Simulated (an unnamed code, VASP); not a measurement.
# One calculation of VN2, two programs

Contents of INCAR:

```
SYSTEM = VN2
  ALGO = Normal
  EDIFF = 1E-6
  ENCUT = 520
  GGA = PE
  ISIF = 2
  ISMEAR = 0
  LASPH = .True.
  LCHARG = .False.
  LREAL = .False.
  LWAVE = .False.
  NBANDS = 32
  NELM = 60
  PREC = Accurate
  SIGMA = 0.15
```

Contents of KPOINTS:

```
k-points
0
Gamma
  16 16 16
  0 0 0
```

File POSCAR:

```
VN2
1.0
   -2.2071827141      2.2071827141      2.4842410755
    2.2071827141     -2.2071827141      2.4842410755
    2.2071827141      2.2071827141     -2.4842410755
V N
2 4
Direct
    0.2500000000      0.2500000000      0.0000000000
    0.7500000000      0.7500000000      0.0000000000
    0.1135731475      0.6135731475      0.7271462950
    0.6135731475      0.8864268525      0.5000000000
    0.8864268525      0.3864268525      0.2728537050
    0.3864268525      0.1135731475      0.5000000000
```

Input for the unnamed code:

```yaml
crystal:
  lattice:
    - [-2.2071827141, 2.2071827141, 2.4842410755]
    - [2.2071827141, -2.2071827141, 2.4842410755]
    - [2.2071827141, 2.2071827141, -2.4842410755]
  atoms:
    - { symbol: V, position: [0.25, 0.25, 0.0] }
    - { symbol: V, position: [0.75, 0.75, 0.0] }
    - { symbol: "N", position: [0.1135731475, 0.6135731475, 0.727146295] }
    - { symbol: "N", position: [0.6135731475, 0.8864268525, 0.5] }
    - { symbol: "N", position: [0.8864268525, 0.3864268525, 0.272853705] }
    - { symbol: "N", position: [0.3864268525, 0.1135731475, 0.5] }
basis:
  ecutwfc: 420
kpoints:
  mp_grid: { grid: [16, 16, 16] }
hamiltonian:
  xc: pbe
scf:
  occupations: { method: gaussian, width: 0.15 }
output:
  forces: true
  stress: true
  eigenvalues: true
```

Change from the starting cell: strain +0.025 along x and y, +0.000 along z, atoms carried along.

Alike in both runs: task single point; functional PBE; k mesh 16 × 16 × 16; occupations gaussian, width 0.15 eV; no spin polarisation.

```csv
,VASP,unnamed code
version,VASP 6.6.1,unnamed code
potentials or method,"VASP PAW PBE potentials, release 64 (V_sv, N)","scalar-relativistic, plane waves, PAW"
plane-wave cutoff (eV),520,420
valence electrons in the cell,46,46
```

```csv
,VASP,unnamed code,unnamed code less VASP
gap on the k mesh at the Fermi level (eV),none,none,-
pressure (GPa),-14.7,-15.3,-0.55
"traceless stress, the component that is largest in VASP (GPa)",9.92,10.07,+0.149
rms of the force components (eV/Å),0.176,0.196,+0.0200
```

Atom by atom the forces differ by 0.020 eV/Å (rms over components). A gap of «none» marks a metal or a gap that the smearing closes.

Cost of the runs:

|  | unnamed code | VASP |
| --- | --- | --- |
| wall time | 5.8 s | not given |
| run on | 2 threads | 1 core |
| processor | Intel Xeon 6975P-C (Granite Rapids) | Intel Xeon Platinum 8488C (Sapphire Rapids) |
| launch command | `dft run input.yaml --threads 2 --pin off --max-ram 5120MiB --backend cpu --events-out ev --progress --plain --runs-dir out` | `mpirun -np 1 vasp_std > vasp.out` |

Each time is that of a single run on a shared host, so it is rough. A run may also have computed things that aren't shown. The unnamed code was a development build. These times show the scale of the cost.
